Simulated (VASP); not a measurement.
# GaSb in VASP: further runs, part 2 of 2

VASP 6.6.1. Earlier steps stand in the parts before.

**3. Single point, PBE+D3(BJ)**

Contents of INCAR:

```
PREC     = Accurate       # precision mode
ENCUT    = 400            # plane-wave cutoff, eV
EDIFF    = 1E-6           # SCF threshold, eV
ISMEAR   = 0              # smearing method
SIGMA    = 0.05           # smearing width, eV
LREAL    = F              # projectors in reciprocal space
LASPH    = T              # aspherical terms in the spheres
NELM     = 120            # most SCF steps
ALGO     = Normal         # electronic algorithm
ISIF     = 2              # what is computed and relaxed
LWAVE    = F              # write WAVECAR
LCHARG   = F              # write CHGCAR
LDIPOL   = T            
IDIPOL   = 3            
DIPOL    = 0.5 0.5 0.377
GGA      = PE             # functional
IVDW     = 12             # dispersion correction
NBANDS   = 26             # bands
GGA_COMPAT= F            
NELMDL   = -8
```

Contents of KPOINTS:

```
regular mesh
0
Gamma
  6 6 1
```

Contents of POSCAR:

```
GaSb
1.0
    4.3491655207      0.0000000000      0.0000000000
   -2.1745827604      3.7664878262      0.0000000000
    0.0000000000      0.0000000000     18.9102906451
Ga Sb
2 2
Direct
    0.3333333333      0.6666666667      0.2752546442
    0.6666666667      0.3333333333      0.5161364692
    0.6666666667      0.3333333333      0.2379656709
    0.3333333333      0.6666666667      0.4788474959
```

Potentials or basis: VASP PAW PBE potentials, release 64 (Ga_d, Sb).

Run with:

```console
$ cat potpaw_PBE.64/Ga_d/POTCAR potpaw_PBE.64/Sb/POTCAR > POTCAR
$ mpirun -np 1 vasp_std > vasp.out
```

OUTCAR:

```text
PREC = Accurate
   ENCUT = 400
   EDIFF = 1E-6
   ISMEAR = 0
   LREAL = F
   LASPH = T
   NELM = 120
   ISIF = 2
   GGA = PE
   IVDW = 12
   NELMDL = -8
 IVDW          = 12

 ion  position               nearest neighbor table
   1  0.333  0.667  0.275-   3 2.61   3 2.61   3 2.61
   2  0.667  0.333  0.516-   4 2.61   4 2.61   4 2.61
   3  0.667  0.333  0.238-   1 2.61   1 2.61   1 2.61
   4  0.333  0.667  0.479-   2 2.61   2 2.61   2 2.61

  LATTYP: Found a hexagonal cell.
 ALAT       =     4.3491655207
 C/A-ratio  =     4.3480273526

  Lattice vectors:

 A1 = (   4.3491655207,   0.0000000000,   0.0000000000)
 A2 = (  -2.1745827604,   3.7664878262,   0.0000000000)
 A3 = (   0.0000000000,   0.0000000000,  18.9102906451)

Analysis of symmetry for initial positions (statically):
=====================================================================
 Subroutine PRICEL returns:
 Original cell was already a primitive cell.

 Routine SETGRP: Setting up the symmetry group for a
 hexagonal supercell.

 Subroutine GETGRP returns: Found  6 space group operations
 (whereof  6 operations were pure point group operations)
 out of a pool of 24 trial point group operations.

The static configuration has the point symmetry C_3v.

Analysis of symmetry for dynamics (positions and initial velocities):
=====================================================================
 Subroutine PRICEL returns:
 Original cell was already a primitive cell.

 Routine SETGRP: Setting up the symmetry group for a
 hexagonal supercell.

 Subroutine GETGRP returns: Found  6 space group operations
 (whereof  6 operations were pure point group operations)
 out of a pool of 24 trial point group operations.

The dynamic configuration has the point symmetry C_3v.

 Subroutine INISYM returns: Found  6 space group operations
 (whereof  6 operations are pure point group operations),
 and found     1 'primitive' translations

----------------------------------------------------------------------------------------

                                     Primitive cell

  volume of cell :     309.7710

  direct lattice vectors                    reciprocal lattice vectors
     4.349165521  0.000000000  0.000000000     0.229929166  0.132749666  0.000000000
    -2.174582760  3.766487826  0.000000000     0.000000000  0.265499332  0.000000000
     0.000000000  0.000000000 18.910290645     0.000000000  0.000000000  0.052881260

  length of vectors
     4.349165521  4.349165521 18.910290645     0.265499332  0.265499332  0.052881260

  position of ions in fractional coordinates (direct lattice)
     0.333333333  0.666666667  0.275254644
     0.666666667  0.333333333  0.516136469
     0.666666667  0.333333333  0.237965671
     0.333333333  0.666666667  0.478847496

  ion indices of the primitive-cell ions
   primitive index   ion index
                 1           1
                 2           2
                 3           3
                 4           4

----------------------------------------------------------------------------------------

 KPOINTS: regular mesh

Automatic generation of k-mesh.
[... 22 lines left out ...]
            Coordinates               Weight
  0.000000  0.000000  0.000000      1.000000
  0.166667 -0.000000  0.000000      6.000000
  0.333333 -0.000000  0.000000      6.000000
  0.500000 -0.000000  0.000000      3.000000
  0.166667  0.166667  0.000000      6.000000
  0.333333  0.166667  0.000000     12.000000
  0.333333  0.333333  0.000000      2.000000
   k-points           NKPTS =      7   k-points in BZ     NKDIM =      7   number of bands    NBANDS=     26
   number of dos      NEDOS =    301   number of ions     NIONS =      4
   total plane-waves  NPLWV =  98784
   dimension x,y,z NGX =    28 NGY =   28 NGZ =  126
   dimension x,y,z NGXF=    56 NGYF=   56 NGZF=  252
   ions per type =               2   2
   NGX,Y,Z   is equivalent  to a cutoff of  10.70, 10.70, 11.08 a.u.
   NGXF,Y,Z  is equivalent  to a cutoff of  21.41, 21.41, 22.15 a.u.
 SYSTEM =  unknown system
   PREC   = accura    normal or accurate (medium, high low for compatibility)
   ISTART =      0    job   : 0-new  1-cont  2-samecut
   ICHARG =      2    charge: 1-file 2-atom 10-const
   ISPIN  =      1    spin polarized calculation?
   LNONCOLLINEAR =      F non collinear calculations
   LSORBIT =      F    spin-orbit coupling
   LASPH  =      T    aspherical Exc in radial PAW
   ENCUT  =  400.0 eV  29.40 Ry    5.42 a.u.   7.09  7.09 30.84*2*pi/ulx,y,z
   NELM   =    120;   NELMIN=  2; NELMDL= -8     # of ELM steps
   EDIFF  = 0.1E-05   stopping-criterion for ELM
   LREAL  =      F    real-space projection
   EDIFFG = 0.1E-04   stopping-criterion for IOM
   NSW    =      0    number of steps for IOM
   IBRION =     -1    ionic relax: 0-MD 1-quasi-New 2-CG
   NFREE  =      0    steps in history (QN), initial steepest desc. (CG)
   ISIF   =      2    stress and relaxation
   ISYM   =      2    0-nonsym 1-usesym 2-fastsym
   POTIM  = 0.5000    time-step for ionic-motion
   TEBEG  =    0.0;   TEEND  =   0.0 temperature during run
   PSTRESS=    0.0 pullay stress
   NELECT =      36.0000    total number of electrons
   NUPDOWN=      -1.0000    fix difference up-down
   EMIN   =  10.00;   EMAX   =-10.00  energy-range for DOS
   EFERMI =   0.00;   METHOD = LEGACY
   ISMEAR =     0;   SIGMA  =   0.05  broadening in eV -4-tet -1-fermi 0-gaus
   EFERMI_NEDOS =   21; number of points for ismear=-14 and -15
   IALGO  =     38    algorithm
   IMIX   =      4    mixing-type and parameters
     AMIX     =   0.40;   BMIX     =  1.00
     AMIX_MAG =   1.60;   BMIX_MAG =  1.00
  volume/ion in A,a.u.               =      77.44       522.61
  Fermi-wavevector in a.u.,A,eV,Ry     =   0.798906  1.509713  8.683919  0.638250
  Thomas-Fermi vector in A             =   1.905907
   LORBIT       =      0    0 simple, 1 ext, 2 COOP (PROOUT), +10 PAW based schemes
   GGA     = PE    functional components
   LHFCALC =     F    Hartree Fock is set to
   AEXX    =    0.0000 exact exchange contribution
   IVDW    =    12    specifies the selected vdW correction
   LEPSILON=     F    determine dielectric tensor
   LRPA    =     F    only Hartree local field effects (RPA)
 non-spin polarized calculation
 Gauss-broadening in eV      SIGMA  =   0.05
  energy-cutoff  :      400.00
  volume of cell :      309.77
 maximum number of plane-waves:      5661
   NGX = 15   NGY = 15   NGZ = 61

 number of electron      35.9999979 magnetization

 dipolmoment           0.000000      0.000000     -0.122411 electrons x Angstroem

 Free energy of the ion-electron system (eV)
  ---------------------------------------------------
  ext. energy  EPLUGINS =         0.00000000
  ---------------------------------------------------
  free energy    TOTEN  =       -13.22507136 eV

  energy without entropy =      -13.22472501  energy(sigma->0) =      -13.22489818

 E-fermi :  -1.0375     XC(G=0):  -4.2390

 val. band max:       -1.1107141810   @ k =   0.0000   0.0000   0.0000
 cond. band min:      -0.9748285547   @ k =   0.0000   0.0000   0.0000
 fundamental gap:      0.1358856263
 Fermi energy:        -1.0374539271

 k-point     1 :       0.0000    0.0000    0.0000
  band No.  band energies     occupation
      1     -16.5173      2.00000
      2     -16.4624      2.00000
      3     -16.4624      2.00000
      4     -16.3976      2.00000
      5     -16.3976      2.00000
      6     -15.6946      2.00000
[... 192 lines left out ...]
     25       4.7725      0.00000
     26       4.8715      0.00000

------------------------ aborting loop because EDIFF is reached ----------------------------------------

 vacuum level on the upper side and lower side of the slab       (xc-potential included)        -0.667         0.582

 Edisp (eV)   -0.75684

 E8    (eV) :    -0.3635

  FORCE on cell =-STRESS in cart. coord.  units (eV):
  Direction    XX          YY          ZZ          XY          YZ          ZX
  --------------------------------------------------------------------------------------
  -------------------------------------------------------------------------------------
  Total      -0.09423    -0.09423    -0.86327     0.00000     0.00000     0.00000
  in kB      -0.48738    -0.48738    -4.46496     0.00000     0.00000     0.00000
  external pressure =       -1.81 kB  Pullay stress =        0.00 kB

 VOLUME and BASIS-vectors are now :
 -----------------------------------------------------------------------------
  energy-cutoff  :      400.00
  volume of cell :      309.77
      direct lattice vectors                 reciprocal lattice vectors
     4.349165521  0.000000000  0.000000000     0.229929166  0.132749666  0.000000000
    -2.174582760  3.766487826  0.000000000     0.000000000  0.265499332  0.000000000
     0.000000000  0.000000000 18.910290645     0.000000000  0.000000000  0.052881260

 POSITION                                       TOTAL-FORCE (eV/Angst)
 -----------------------------------------------------------------------------------
     -0.00000      2.51099      5.20515        -0.000000     -0.000000      0.219155
      2.17458      1.25550      9.76029         0.000000     -0.000000     -0.016275
      2.17458      1.25550      4.50000         0.000000      0.000000     -0.025914
     -0.00000      2.51099      9.05515         0.000000      0.000000     -0.176966
 -----------------------------------------------------------------------------------
    total drift:                               -0.000003     -0.000000     -0.000432

  FREE ENERGIE OF THE ION-ELECTRON SYSTEM (eV)
  ---------------------------------------------------
  free  energy   TOTEN  =       -13.9819081585 eV

  energy  without entropy=      -13.9815618039  energy(sigma->0) =      -13.98173498

 vacuum level on the upper side and lower side of the slab         2.696         4.007
```

Wall time 53 s (1 thread of Intel Xeon 8481C, shared host); peak memory 0.3 GiB.

Results:

```
Free energy                : -13.9819 eV
Largest force              : 0.219 eV/Å
Band gap on the k mesh     : 0.14 eV
Dispersion energy per atom : -0.189 eV
```

Forces on the atoms (eV/Å):
```
Ga   0.000  0.000  0.219
Ga   0.000  0.000 -0.016
Sb   0.000  0.000 -0.026
Sb   0.000  0.000 -0.177
```

Caveat: semilocal functionals underestimate gaps, and a narrow one can read as zero; spin-orbit coupling is left out, which moves the levels of the heavy elements.
